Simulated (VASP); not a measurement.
# CuO (Cc) in VASP: settings compared

CuO is run at these levels: BLYP, PBE+U, LDA, r2SCAN; tasks: single point, relaxation of cell and atoms.

All numbers are computed with VASP 6.6.1; they aren't measurements. Logs are shortened: lines on timing, memory, paths and dates and some standing lists are left out, and cuts for length are marked.

### Step 1. The cell of the first run

It takes space group Cc (No. 9, monoclinic). The conventional cell has a = 4.689 Å, b = 3.427 Å, c = 5.132 Å, α = 90.00°, β = 99.65°, γ = 90.00°. Within 2.5 Å of Cu (site symmetry 1) lie 4 O at 1.91 to 2.02 Å. Within 2.5 Å of O (site symmetry 1) lie 4 Cu at 1.91 to 2.02 Å.

### Step 2. Single point, BLYP

Contents of INCAR:

```
SYSTEM = CuO
AGGAC    = 1.0          
AGGAX    = 1.0          
ALDAC    = 0.0          
ALDAX    = 1.0          
ALGO     = Normal         ! electronic algorithm
EDIFF    = 1E-6           ! SCF threshold, eV
ENCUT    = 820            ! plane-wave cutoff, eV
GGA      = B5             ! functional
GGA_COMPAT= .FALSE.      
ISIF     = 2              ! what is computed and relaxed
ISMEAR   = -1             ! smearing method
LASPH    = .TRUE.         ! aspherical terms in the spheres
LCHARG   = .TRUE.         ! write CHGCAR
LELF     = .TRUE.         ! ELF
LREAL    = .FALSE.        ! projectors in reciprocal space
LVHAR    = .TRUE.       
LWAVE    = .FALSE.        ! write WAVECAR
NBANDS   = 33             ! bands
NELM     = 120            ! most SCF steps
PREC     = Accurate       ! precision mode
SIGMA    = 0.05           ! smearing width, eV
```

Contents of KPOINTS:

```
k-points
0
G
  10 10 5
  0 0 0
```

Contents of POSCAR:

```
CuO
1.0
    2.3446497600     -1.7133998200      0.0000000000
    2.3446497600      1.7133998200      0.0000000000
   -0.8605499100      0.0000000000      5.0594394800
Cu O
2 2
Direct
    0.0032000000      0.4968000000      0.0000000000
    0.4968000000      0.0032000000      0.5000000000
    0.5714000000      0.4056000000      0.2537000000
    0.4056000000      0.5714000000      0.7537000000
```

Potentials or basis: VASP PAW PBE potentials, release 64 (Cu_sv_GW, O).

Launch:

```
$ cat potpaw_PBE.64/Cu_sv_GW/POTCAR potpaw_PBE.64/O/POTCAR > POTCAR
$ mpirun -np 1 vasp_std > vasp.out
```

OUTCAR:

```text
SYSTEM = CuO
   EDIFF = 1E-6
   ENCUT = 820
   GGA = B5
   ISIF = 2
   ISMEAR = -1
   LASPH = .TRUE.
   LREAL = .FALSE.
   NELM = 120
   PREC = Accurate

 ion  position               nearest neighbor table
   1  0.003  0.497  0.000-   4 1.91   3 1.93   4 1.98   3 2.02
   2  0.497  0.003  0.500-   3 1.91   4 1.93   3 1.98   4 2.02
   3  0.571  0.406  0.254-   2 1.91   1 1.93   2 1.98   1 2.02
   4  0.406  0.571  0.754-   1 1.91   2 1.93   1 1.98   2 2.02

  LATTYP: Found a base centered monoclinic cell.
 ALAT       =     4.6892995200
 B/A-ratio  =     0.7307700490
 C/A-ratio  =     1.0944283419
 COS(beta)  =    -0.1676798045

  Lattice vectors:

 A1 = (   2.3446497600,  -1.7133998200,   0.0000000000)
 A2 = (   2.3446497600,   1.7133998200,   0.0000000000)
 A3 = (  -0.8605499100,   0.0000000000,   5.0594394800)

Analysis of symmetry for initial positions (statically):
=====================================================================
 Subroutine PRICEL returns:
 Original cell was already a primitive cell.

 Routine SETGRP: Setting up the symmetry group for a
 base centered monoclinic supercell.

 Subroutine GETGRP returns: Found  2 space group operations
 (whereof  1 operations were pure point group operations)
 out of a pool of  4 trial point group operations.

The static configuration has the point symmetry C_1 .
 The point group associated with its full space group is C_1h.

Analysis of symmetry for dynamics (positions and initial velocities):
=====================================================================
 Subroutine PRICEL returns:
 Original cell was already a primitive cell.

 Routine SETGRP: Setting up the symmetry group for a
 base centered monoclinic supercell.

 Subroutine GETGRP returns: Found  2 space group operations
 (whereof  1 operations were pure point group operations)
 out of a pool of  4 trial point group operations.

The dynamic configuration has the point symmetry C_1 .
 The point group associated with its full space group is C_1h.

 Subroutine INISYM returns: Found  2 space group operations
 (whereof  1 operations are pure point group operations),
 and found     1 'primitive' translations

----------------------------------------------------------------------------------------

                                     Primitive cell

  volume of cell :      40.6508

  direct lattice vectors                    reciprocal lattice vectors
     2.344649760 -1.713399820  0.000000000     0.213251467 -0.291817470  0.036271514
     2.344649760  1.713399820  0.000000000     0.213251467  0.291817470  0.036271514
    -0.860549910  0.000000000  5.059439480     0.000000000  0.000000000  0.197650353

  length of vectors
     2.903983719  2.903983719  5.132102298     0.363248188  0.363248188  0.197650353

  position of ions in fractional coordinates (direct lattice)
     0.003200000  0.496800000  0.000000000
     0.496800000  0.003200000  0.500000000
     0.571400000  0.405600000  0.253700000
     0.405600000  0.571400000  0.753700000

  ion indices of the primitive-cell ions
   primitive index   ion index
                 1           1
                 2           2
                 3           3
                 4           4

----------------------------------------------------------------------------------------

 KPOINTS: k-points

Automatic generation of k-mesh.
 Grid dimensions read from file:
 generate k-points for:   10   10    5

 Generating k-lattice:

  Cartesian coordinates                     Fractional coordinates (reciprocal lattice)
     0.021325147 -0.029181747  0.003627151     0.100000000  0.000000000  0.000000000
     0.021325147  0.029181747  0.003627151     0.000000000  0.100000000  0.000000000
     0.000000000  0.000000000  0.039530071     0.000000000  0.000000000  0.200000000

  Length of vectors
     0.036324819  0.036324819  0.039530071

  Shift w.r.t. Gamma in fractional coordinates (k-lattice)
     0.000000000  0.000000000  0.000000000

 Subroutine IBZKPT returns following result:
 ===========================================

 Found    141 irreducible k-points:

 Following reciprocal coordinates:
            Coordinates               Weight
  0.000000  0.000000  0.000000      1.000000
  0.100000 -0.000000 -0.000000      4.000000
  0.200000 -0.000000 -0.000000      4.000000
  0.300000  0.000000  0.000000      4.000000
  0.400000  0.000000  0.000000      4.000000
  0.500000  0.000000 -0.000000      2.000000
[... 16 lines left out ...]
  0.300000  0.300000  0.000000      2.000000
  0.400000  0.300000 -0.000000      4.000000
 [... further k-points ...]
   k-points           NKPTS =    141   k-points in BZ     NKDIM =    141   number of bands    NBANDS=     33
   number of dos      NEDOS =    301   number of ions     NIONS =      4
   total plane-waves  NPLWV =  37632
   dimension x,y,z NGX =    28 NGY =   28 NGZ =   48
   dimension x,y,z NGXF=    56 NGYF=   56 NGZF=   96
   ions per type =               2   2
   NGX,Y,Z   is equivalent  to a cutoff of  16.03, 16.03, 15.55 a.u.
   NGXF,Y,Z  is equivalent  to a cutoff of  32.06, 32.06, 31.10 a.u.
 SYSTEM =  CuO
   PREC   = accura    normal or accurate (medium, high low for compatibility)
   ISTART =      0    job   : 0-new  1-cont  2-samecut
   ICHARG =      2    charge: 1-file 2-atom 10-const
   ISPIN  =      1    spin polarized calculation?
   LNONCOLLINEAR =      F non collinear calculations
   LSORBIT =      F    spin-orbit coupling
   LASPH  =      T    aspherical Exc in radial PAW
   ENCUT  =  820.0 eV  60.27 Ry    7.76 a.u.   6.78  6.78 11.98*2*pi/ulx,y,z
   NELM   =    120;   NELMIN=  2; NELMDL= -5     # of ELM steps
   EDIFF  = 0.1E-05   stopping-criterion for ELM
   LREAL  =      F    real-space projection
   EDIFFG = 0.1E-04   stopping-criterion for IOM
   NSW    =      0    number of steps for IOM
   IBRION =     -1    ionic relax: 0-MD 1-quasi-New 2-CG
   NFREE  =      0    steps in history (QN), initial steepest desc. (CG)
   ISIF   =      2    stress and relaxation
   ISYM   =      2    0-nonsym 1-usesym 2-fastsym
   POTIM  = 0.5000    time-step for ionic-motion
   TEBEG  =    0.0;   TEEND  =   0.0 temperature during run
   PSTRESS=    0.0 pullay stress
   NELECT =      50.0000    total number of electrons
   NUPDOWN=      -1.0000    fix difference up-down
   EMIN   =  10.00;   EMAX   =-10.00  energy-range for DOS
   EFERMI =   0.00;   METHOD = LEGACY
   ISMEAR =    -1;   SIGMA  =   0.05  broadening in eV -4-tet -1-fermi 0-gaus
   EFERMI_NEDOS =   21; number of points for ismear=-14 and -15
   IALGO  =     38    algorithm
   IMIX   =      4    mixing-type and parameters
     AMIX     =   0.40;   BMIX     =  1.00
     AMIX_MAG =   1.60;   BMIX_MAG =  1.00
  volume/ion in A,a.u.               =      10.16        68.58
  Fermi-wavevector in a.u.,A,eV,Ry     =   1.754049  3.314673 41.860895  3.076689
  Thomas-Fermi vector in A             =   2.824066
   LORBIT       =      0    0 simple, 1 ext, 2 COOP (PROOUT), +10 PAW based schemes
   GGA     = B5    functional components
   LHFCALC =     F    Hartree Fock is set to
   AEXX    =    0.0000 exact exchange contribution
   IVDW    =     0    specifies the selected vdW correction
   LEPSILON=     F    determine dielectric tensor
   LRPA    =     F    only Hartree local field effects (RPA)
 non-spin polarized calculation
  energy-cutoff  :      820.00
  volume of cell :       40.65
 maximum number of plane-waves:      2186
   NGX = 13   NGY = 13   NGZ = 23

 number of electron      49.9999991 magnetization

 Free energy of the ion-electron system (eV)
  ---------------------------------------------------
  ext. energy  EPLUGINS =         0.00000000
  ---------------------------------------------------
  free energy    TOTEN  =       -18.02524342 eV

  energy without entropy =      -18.00616112  energy(sigma->0) =      -18.01570227

 E-fermi :   6.0379     XC(G=0): -11.7587

 val. band max:        6.0365914307   @ k =  -0.4000   0.2000   0.4000
 cond. band min:       6.0490493820   @ k =   0.4000   0.2000   0.4000
 fundamental gap:      0.0124579512
 Fermi energy:         6.0378584055

 k-point     1 :       0.0000    0.0000    0.0000
  band No.  band energies     occupation
      1    -106.0848      2.00000
      2    -106.0842      2.00000
      3     -63.8962      2.00000
      4     -63.8959      2.00000
      5     -63.8732      2.00000
      6     -63.8640      2.00000
[... 25 lines left out ...]
     32      22.6900      0.00000
     33      23.1130      0.00000

 k-point     2 :       0.1000   -0.0000   -0.0000
  band No.  band energies     occupation
      1    -106.0847      2.00000
      2    -106.0842      2.00000
      3     -63.8973      2.00000
      4     -63.8961      2.00000
      5     -63.8730      2.00000
      6     -63.8641      2.00000
[... 25 lines left out ...]
     32      22.0385      0.00000
     33      23.2953      0.00000

 k-point     3 :       0.2000   -0.0000   -0.0000
  band No.  band energies     occupation
      1    -106.0846      2.00000
      2    -106.0840      2.00000
      3     -63.9007      2.00000
      4     -63.8962      2.00000
      5     -63.8721      2.00000
      6     -63.8646      2.00000
[... 25 lines left out ...]
     32      21.2490      0.00000
     33      22.7060      0.00000

 k-point     4 :       0.3000    0.0000    0.0000
  band No.  band energies     occupation
      1    -106.0843      2.00000
      2    -106.0839      2.00000
      3     -63.9049      2.00000
      4     -63.8964      2.00000
      5     -63.8710      2.00000
      6     -63.8653      2.00000
[... 673 lines left out ...]
     32      20.0203      0.00000
     33      20.1765      0.00000

 k-point    23 :       0.3000    0.3000    0.0000
  band No.  band energies     occupation
      1    -106.0838      2.00000
      2    -106.0833      2.00000
      3     -63.9060      2.00000
      4     -63.9032      2.00000
      5     -63.8713      2.00000
      6     -63.8643      2.00000
[... 25 lines left out ...]
     32      20.7365      0.00000
     33      21.2427      0.00000

 k-point    24 :       0.4000    0.3000   -0.0000
  band No.  band energies     occupation
      1    -106.0836      2.00000
      2    -106.0833      2.00000
      3     -63.9086      2.00000
      4     -63.9041      2.00000
      5     -63.8708      2.00000
      6     -63.8646      2.00000
[... 25 lines left out ...]
     32      19.5200      0.00000
     33      20.7061      0.00000

 [... further k-points ...]

------------------------ aborting loop because EDIFF is reached ----------------------------------------

  FORCE on cell =-STRESS in cart. coord.  units (eV):
  Direction    XX          YY          ZZ          XY          YZ          ZX
  --------------------------------------------------------------------------------------
  -------------------------------------------------------------------------------------
  Total        2.9794141      3.1118851      3.0187364      0.0000000      0.0000000     -0.4989907
  in kB      117.4281887    122.6492905    118.9780025      0.0000000      0.0000000    -19.6668094
  external PRESSURE =     119.6851606 kB  Pullay stress =       0.0000000 kB

 VOLUME and BASIS-vectors are now :
 -----------------------------------------------------------------------------
  energy-cutoff  :      820.00
  volume of cell :       40.65
      direct lattice vectors                 reciprocal lattice vectors
     2.344649760 -1.713399820  0.000000000     0.213251467 -0.291817470  0.036271514
     2.344649760  1.713399820  0.000000000     0.213251467  0.291817470  0.036271514
    -0.860549910  0.000000000  5.059439480     0.000000000  0.000000000  0.197650353

 POSITION                                       TOTAL-FORCE (eV/Angst)
 -----------------------------------------------------------------------------------
      1.17232      0.84573      0.00000        -0.669860      0.377205      0.262188
      0.74205     -0.84573      2.52972        -0.669860     -0.377205      0.262188
      2.07240     -0.28408      1.28358         0.669860      0.242518     -0.262188
      1.64213      0.28408      3.81330         0.669860     -0.242518     -0.262188
 -----------------------------------------------------------------------------------
    total drift:                               -0.002048      0.000000      0.000030

  FREE ENERGIE OF THE ION-ELECTRON SYSTEM (eV)
  ---------------------------------------------------
  free  energy   TOTEN  =       -18.0252434214 eV

  energy  without entropy=      -18.0061611206  energy(sigma->0) =      -18.01570227
```

Run time: 3.6 min. Hardware: 1 thread of Intel Xeon 6975P-C (Granite Rapids), shared host; peak memory 0.46 GiB.

What came out:

```
Free energy            : -18.0252 eV
Pressure               : 12.0 GPa
Largest force          : 0.812 eV/Å
Band gap on the k mesh : zero (bands 25 and 26 overlap by 0.59 eV)
```

Forces in eV/Å, atoms in the order of the input:
```
Cu  -0.670  0.377  0.262
Cu  -0.670 -0.377  0.262
O    0.670  0.243 -0.262
O    0.670 -0.243 -0.262
```

Levels at points of the mesh, in eV from the Fermi level:
| k point | band 23 | band 24 | band 25 | band 26 | band 27 | band 28 |
| --- | --- | --- | --- | --- | --- | --- |
| (0.00, 0.00, 0.00) | -2.19 | -1.72 | 0.20 | 0.91 | 1.83 | 6.30 |
| (0.50, 0.00, 0.00) | -1.54 | -1.45 | -0.03 | 0.29 | 4.99 | 6.43 |
| (0.50, 0.50, 0.00) | -1.67 | -1.28 | -0.70 | 1.05 | 3.56 | 7.05 |

Caveat: the cell stands under pressure; the PAW data sets were made with another functional, which shifts forces and pressure a little; semilocal functionals often make such compounds metallic where correlation or magnetic order opens a gap, which also shifts bond lengths.

### Step 3. Relaxation of cell and atoms, PBE+U

Contents of INCAR:

```
ALGO = Normal
EDIFF = 1E-6
EDIFFG = -0.01
ENCUT = 600
GGA = PE
IBRION = 2
ISIF = 3
ISMEAR = -1
LASPH = True
LCHARG = False
LDAU = True
LDAUJ = 0 0
LDAUL = 2 -1
LDAUPRINT = 1
LDAUTYPE = 2
LDAUU = 4.5 0
LMAXMIX = 4
LREAL = False
LWAVE = False
NELM = 150
NSW = 60
PREC = Accurate
SIGMA = 0.05
```

Contents of KPOINTS:

```
k-points
0
Gamma
  10 10 5
```

POSCAR is that of step 2.

Potentials or basis: VASP PAW PBE potentials, release 64 (Cu, O).

Launch:

```
$ cat potpaw_PBE.64/Cu/POTCAR potpaw_PBE.64/O/POTCAR > POTCAR
$ mpirun -np 1 vasp_std > vasp.out
```

Run time: 46 min. Hardware: 1 thread of Intel Xeon 6975P-C, shared host; peak memory 0.28 GiB.

It converged, with:

```
Free energy                           : -16.6576 eV
Relaxed volume                        : 11.02 Å³/atom
Relaxed cell                          : a = 2.929 Å, b = 2.929 Å, c = 5.149 Å, α = 90.39°, β = 90.39°, γ = 85.83°
Space group after relaxing (to 0.1 Å) : Cccm (No. 66)
Energy gained by relaxing             : 36.5 meV/atom
Ionic steps                           : 37
Pressure after relaxing               : -0.1 GPa
Largest force after relaxing          : 0.005 eV/Å
Band gap on the k mesh                : zero (bands 17 and 18 overlap by 0.91 eV)
```

Forces in eV/Å, atoms in the order of the input:
```
Cu  -0.001 -0.003 -0.003
Cu  -0.001  0.003 -0.003
O    0.001 -0.004  0.003
O    0.001  0.004  0.003
```

Stress tensor (GPa, compression positive):
```
-0.12  0.00  0.07
 0.00 -0.02  0.00
 0.07  0.00 -0.11
```

Step by step:
| step | energy change (eV) | largest force (eV/Å) | pressure (GPa) | volume (Å³) |
| --- | --- | --- | --- | --- |
| 1 | 0.0000 | 0.7161 | 2.85 | 40.65 |
| 2 | -0.0495 | 0.2059 | -1.55 | 41.72 |
| 3 | -0.0499 | 0.2037 | -1.22 | 41.62 |
| 4 | -0.0579 | 0.1489 | 0.71 | 41.27 |
| 5 | -0.0584 | 0.1462 | 1.42 | 41.17 |
| 6 | -0.0660 | 0.1186 | 1.14 | 41.41 |
| 7 | -0.0817 | 0.0406 | 0.62 | 42.11 |
| 8 | -0.0803 | 0.1610 | -0.13 | 43.46 |
| 9 | -0.0865 | 0.0730 | 0.35 | 42.72 |
| 10 | -0.0960 | 0.0598 | -0.41 | 43.09 |
| 11 | -0.1112 | 0.0691 | -2.15 | 44.00 |
| 12 | -0.1027 | 0.1548 | -5.67 | 45.69 |
| 13 | -0.1143 | 0.0838 | -2.92 | 44.41 |
| 14 | -0.1231 | 0.0864 | -2.31 | 44.28 |
| 15 | -0.1355 | 0.0968 | -0.72 | 43.99 |
| 16 | -0.1355 | 0.1438 | 2.15 | 43.30 |
| 17 | -0.1395 | 0.1182 | 0.93 | 43.61 |
| 18 | -0.1415 | 0.0819 | 0.34 | 43.77 |
| 19 | -0.1421 | 0.0625 | 0.14 | 43.89 |
| 20 | -0.1421 | 0.0588 | -0.01 | 43.94 |
| 21 | -0.1428 | 0.0368 | 0.01 | 43.96 |
| 22 | -0.1434 | 0.0157 | 0.06 | 44.01 |
| 23 | -0.1436 | 0.0117 | 0.01 | 44.04 |
| 24 | -0.1439 | 0.0344 | -0.23 | 44.14 |
| 25 | -0.1441 | 0.0320 | -0.23 | 44.12 |
| 26 | -0.1446 | 0.0291 | -0.02 | 44.05 |
| 27 | -0.1446 | 0.0504 | 0.58 | 43.93 |
| 28 | -0.1448 | 0.0369 | 0.39 | 43.99 |
| 29 | -0.1449 | 0.0390 | 0.29 | 44.01 |
| 30 | -0.1453 | 0.0442 | 0.15 | 44.06 |
| 31 | -0.1455 | 0.0556 | -0.29 | 44.16 |
| 32 | -0.1455 | 0.0505 | -0.26 | 44.13 |
| 33 | -0.1458 | 0.0357 | -0.18 | 44.09 |
| 34 | -0.1460 | 0.0164 | -0.08 | 44.05 |
| 35 | -0.1460 | 0.0132 | 0.03 | 44.04 |
| 36 | -0.1460 | 0.0102 | 0.01 | 44.05 |
| 37 | -0.1461 | 0.0050 | -0.08 | 44.06 |

Final structure:
```
Cu O
1.0
     2.13934   -1.99455    0.16013
     2.13934    1.99455    0.16013
    -0.43230    0.00000    5.13104
Cu O
2 2
Direct
  0.99416 0.49445 0.00187
  0.49445 0.99416 0.50187
  0.49685 0.49153 0.25183
  0.49153 0.49685 0.75183
```

Levels at points of the mesh, in eV from the Fermi level:
```
           k point  band 13  band 14  band 15  band 16  band 17  band 18  band 19  band 20  band 21
(0.00, 0.00, 0.00)    -3.12    -3.10    -2.58    -2.17     0.60     0.79     1.63     6.59     7.58
(0.50, 0.00, 0.00)    -3.19    -2.48    -2.21    -1.79     0.31     0.55     4.23     6.22     6.93
(0.50, 0.50, 0.00)    -3.31    -3.25    -1.80    -1.77    -1.69     1.23     2.71     7.81     9.63
```

Eigenvalues of the final occupation matrices:
| site | spin | trace | eigenvalues |
| --- | --- | --- | --- |
| site 1 d | 1 | 4.64 | 0.79 0.94 0.96 0.96 0.98 |
| site 1 d | 2 | 4.64 | 0.79 0.94 0.96 0.96 0.98 |
| site 2 d | 1 | 4.64 | 0.79 0.94 0.96 0.96 0.98 |
| site 2 d | 2 | 4.64 | 0.79 0.94 0.96 0.96 0.98 |

Caveat: U without spin polarisation on a metal has little footing. PBE usually gives volumes a little too large and moduli too small.

(Part 1 of 2 ends here.)

The gap in the log of VASP goes by the Fermi energy; the results here count the filled bands.